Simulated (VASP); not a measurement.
# ScBSb3 (R-3) in VASP: further runs, part 2 of 2

VASP 6.6.1. The steps go on from the part before.

### Step 3. Single point, PBE

The input, INCAR:

```
PREC = Accurate
ENCUT = 520
EDIFF = 1E-6
ISMEAR = 0
SIGMA = 0.1
LREAL = False
LASPH = True
NELM = 60
ALGO = Normal
ISIF = 2
LWAVE = False
LCHARG = False
GGA = PE
NBANDS = 40
```

The input, KPOINTS:

```
regular mesh
0
Gamma
  6 6 6
```

The input, POSCAR:

```
ScBSb3
1.0
    3.8016977002      2.1949111906      4.4490692197
   -3.8016977002      2.1949111906      4.4490692197
    0.0000000000     -4.3898223811      4.4490692197
Sc B Sb
2 2 6
Direct
    0.2440377057      0.2440377057      0.2440377057
    0.7559622943      0.7559622943      0.7559622943
    0.9382626463      0.9382626463      0.9382626463
    0.0617373537      0.0617373537      0.0617373537
    0.7382160051      0.1622171785      0.3552801116
    0.6447198884      0.2617839949      0.8377828215
    0.2617839949      0.8377828215      0.6447198884
    0.3552801116      0.7382160051      0.1622171785
    0.1622171785      0.3552801116      0.7382160051
    0.8377828215      0.6447198884      0.2617839949
```

Potentials or basis: VASP PAW PBE potentials, release 64 (Sc_sv, B, Sb).

Run with:

```console
cat potpaw_PBE.64/Sc_sv/POTCAR potpaw_PBE.64/B/POTCAR potpaw_PBE.64/Sb/POTCAR > POTCAR
mpirun -np 1 vasp_std > vasp.out
```

OUTCAR:

```text
PREC = Accurate
   ENCUT = 520
   EDIFF = 1E-6
   ISMEAR = 0
   LREAL = False
   LASPH = True
   NELM = 60
   ISIF = 2
   GGA = PE

 ion  position               nearest neighbor table
   1  0.244  0.244  0.244-   4 2.43   6 3.07   7 3.07  10 3.07   9 3.20   5 3.20   8 3.20   9 3.22
                             8 3.22   5 3.22
   2  0.756  0.756  0.756-   3 2.43   8 3.07   5 3.07   9 3.07  10 3.20   7 3.20   6 3.20  10 3.22
                             6 3.22   7 3.22
   3  0.938  0.938  0.938-   4 1.65  10 2.42   7 2.42   6 2.42   2 2.43
   4  0.062  0.062  0.062-   3 1.65   9 2.42   5 2.42   8 2.42   1 2.43
   5  0.738  0.162  0.355-   4 2.42   2 3.07   6 3.11  10 3.11   1 3.20   1 3.22   6 3.31  10 3.31

   6  0.645  0.262  0.838-   3 2.42   1 3.07   5 3.11   9 3.11   2 3.20   2 3.22   5 3.31   9 3.31

   7  0.262  0.838  0.645-   3 2.42   1 3.07   8 3.11   9 3.11   2 3.20   2 3.22   8 3.31   9 3.31

   8  0.355  0.738  0.162-   4 2.42   2 3.07   7 3.11  10 3.11   1 3.20   1 3.22   7 3.31  10 3.31

   9  0.162  0.355  0.738-   4 2.42   2 3.07   7 3.11   6 3.11   1 3.20   1 3.22   6 3.31   7 3.31

  10  0.838  0.645  0.262-   3 2.42   1 3.07   5 3.11   8 3.11   2 3.20   2 3.22   8 3.31   5 3.31

  LATTYP: Found a trigonal (rhomboedric) cell.
 ALAT       =     6.2501805942
 COS(alpha) =     0.2600540055

  Lattice vectors:

 A1 = (   3.8016977002,   2.1949111906,   4.4490692197)
 A2 = (  -3.8016977002,   2.1949111906,   4.4490692197)
 A3 = (   0.0000000000,  -4.3898223811,   4.4490692197)

Analysis of symmetry for initial positions (statically):
=====================================================================
 Subroutine PRICEL returns:
 Original cell was already a primitive cell.

 Routine SETGRP: Setting up the symmetry group for a
 trigonal (rhombohedral) supercell.

 Subroutine GETGRP returns: Found  6 space group operations
 (whereof  6 operations were pure point group operations)
 out of a pool of 12 trial point group operations.

The static configuration has the point symmetry S_6 .

[... 152 lines left out ...]
   LORBIT       =      0    0 simple, 1 ext, 2 COOP (PROOUT), +10 PAW based schemes
   GGA     = PE    functional components
   LHFCALC =     F    Hartree Fock is set to
   AEXX    =    0.0000 exact exchange contribution
   IVDW    =     0    specifies the selected vdW correction
   LEPSILON=     F    determine dielectric tensor
   LRPA    =     F    only Hartree local field effects (RPA)
 non-spin polarized calculation
 Gauss-broadening in eV      SIGMA  =   0.10
  energy-cutoff  :      520.00
  volume of cell :      222.75
 maximum number of plane-waves:      6047
 NGX is ok and might be reduce to    48

 number of electron      58.0000008 magnetization

 Free energy of the ion-electron system (eV)
  ---------------------------------------------------
  ext. energy  EPLUGINS =         0.00000000
  ---------------------------------------------------
  free energy    TOTEN  =       -51.41714988 eV

  energy without entropy =      -51.39312666  energy(sigma->0) =      -51.40513827

 E-fermi :   7.4088     XC(G=0): -10.2302

 val. band max:        7.4016308357   @ k =   0.5000   0.1667  -0.0000
 cond. band min:       7.4340293847   @ k =  -0.3333   0.1667   0.1667
 fundamental gap:      0.0323985490
 Fermi energy:         7.4088239752

 k-point     1 :       0.0000    0.0000    0.0000
  band No.  band energies     occupation
      1     -42.5241      2.00000
      2     -42.5239      2.00000
      3     -21.1964      2.00000
      4     -21.1964      2.00000
      5     -21.1927      2.00000
      6     -21.1927      2.00000
[... 1021 lines left out ...]
     39       9.9343      0.00000
     40      10.3312      0.00000

 [... further k-points ...]
[... 5 lines left out ...]
  --------------------------------------------------------------------------------------
  -------------------------------------------------------------------------------------
  Total        0.1252254      0.1252254      0.0289204      0.0000003      0.0000000      0.0000000
  in kB        0.9007165      0.9007165      0.2080179      0.0000022      0.0000000      0.0000000
  external PRESSURE =       0.6698170 kB  Pullay stress =       0.0000000 kB

 VOLUME and BASIS-vectors are now :
 -----------------------------------------------------------------------------
  energy-cutoff  :      520.00
  volume of cell :      222.75
      direct lattice vectors                 reciprocal lattice vectors
     3.801697700  2.194911191  4.449069220     0.131520189  0.075933217  0.074922038
    -3.801697700  2.194911191  4.449069220    -0.131520189  0.075933217  0.074922038
     0.000000000 -4.389822381  4.449069220     0.000000000 -0.151866433  0.074922038

 POSITION                                       TOTAL-FORCE (eV/Angst)
 -----------------------------------------------------------------------------------
      0.00000      0.00000      3.25722        -0.000000      0.000000      0.017729
      0.00000      0.00000     10.08999        -0.000000     -0.000000     -0.017729
      0.00000      0.00000     12.52319        -0.000000      0.000000      0.020381
      0.00000      0.00000      0.82402        -0.000000     -0.000000     -0.020381
      2.18977      0.41675      5.58676        -0.010908     -0.010381     -0.008060
      1.45581     -1.68802      7.76045        -0.014444      0.004256      0.008060
     -2.18977     -0.41675      7.76045         0.010908      0.010381      0.008060
     -1.45581      1.68802      5.58676         0.014444     -0.004256     -0.008060
     -0.73397     -2.10478      5.58676        -0.003536      0.014637     -0.008060
      0.73397      2.10478      7.76045         0.003536     -0.014637      0.008060
 -----------------------------------------------------------------------------------
    total drift:                                0.000000     -0.000000      0.000000

  FREE ENERGIE OF THE ION-ELECTRON SYSTEM (eV)
  ---------------------------------------------------
  free  energy   TOTEN  =       -51.4171498758 eV

  energy  without entropy=      -51.3931266564  energy(sigma->0) =      -51.40513827
```

OSZICAR:

```text
N       E                     dE             d eps       ncg     rms          rms(c)
DAV:   1     0.590158058519E+03    0.59016E+03   -0.22430E+04  3224   0.126E+03
DAV:   2     0.182438863618E+02   -0.57191E+03   -0.55969E+03  3320   0.402E+02
DAV:   3    -0.531667372271E+02   -0.71411E+02   -0.68585E+02  5096   0.136E+02
DAV:   4    -0.572368923651E+02   -0.40702E+01   -0.40003E+01  5040   0.330E+01
DAV:   5    -0.573485595625E+02   -0.11167E+00   -0.11138E+00  4936   0.586E+00    0.132E+01
DAV:   6    -0.512125169544E+02    0.61360E+01   -0.32948E+01  5304   0.307E+01    0.671E+00
DAV:   7    -0.515871105430E+02   -0.37459E+00   -0.84930E+00  5112   0.143E+01    0.360E+00
DAV:   8    -0.514401551995E+02    0.14696E+00   -0.58509E-01  5032   0.466E+00    0.182E+00
DAV:   9    -0.514213935960E+02    0.18762E-01   -0.21724E-01  4880   0.198E+00    0.651E-01
DAV:  10    -0.514173310590E+02    0.40625E-02   -0.32383E-02  4736   0.948E-01    0.193E-01
DAV:  11    -0.514170773730E+02    0.25369E-03   -0.84825E-03  4784   0.369E-01    0.109E-01
DAV:  12    -0.514171471562E+02   -0.69783E-04   -0.87825E-04  5064   0.166E-01    0.346E-02
DAV:  13    -0.514171541437E+02   -0.69875E-05   -0.10447E-04  5288   0.592E-02    0.193E-02
DAV:  14    -0.514171504560E+02    0.36878E-05   -0.27555E-05  4680   0.280E-02    0.819E-03
DAV:  15    -0.514171498758E+02    0.58010E-06   -0.76689E-06  4472   0.215E-02
   1 F= -.51417150E+02 E0= -.51405138E+02  d E =-.240232E-01
```

Wall time 4.3 min (1 thread of Intel Xeon 6975P-C (Granite Rapids), shared host); peak memory 0.51 GiB.

Results:

| Quantity | Value |
| --- | --- |
| Free energy | -51.4171 eV |
| Pressure | 0.1 GPa |
| Largest force | 0.020 eV/Å |
| Band gap on the k mesh | zero (bands 29 and 30 overlap by 0.78 eV) |

Forces in eV/Å, atoms in the order of the input:
```
Sc   0.000  0.000  0.018
Sc   0.000  0.000 -0.018
B    0.000  0.000  0.020
B    0.000  0.000 -0.020
Sb  -0.011 -0.010 -0.008
Sb  -0.014  0.004  0.008
Sb   0.011  0.010  0.008
Sb   0.014 -0.004 -0.008
Sb  -0.004  0.015 -0.008
Sb   0.004 -0.015  0.008
```

Caveat: spin-orbit coupling is left out, which moves the levels of the heavy elements.

The gap in the log of VASP goes by the Fermi energy; the results here count the filled bands.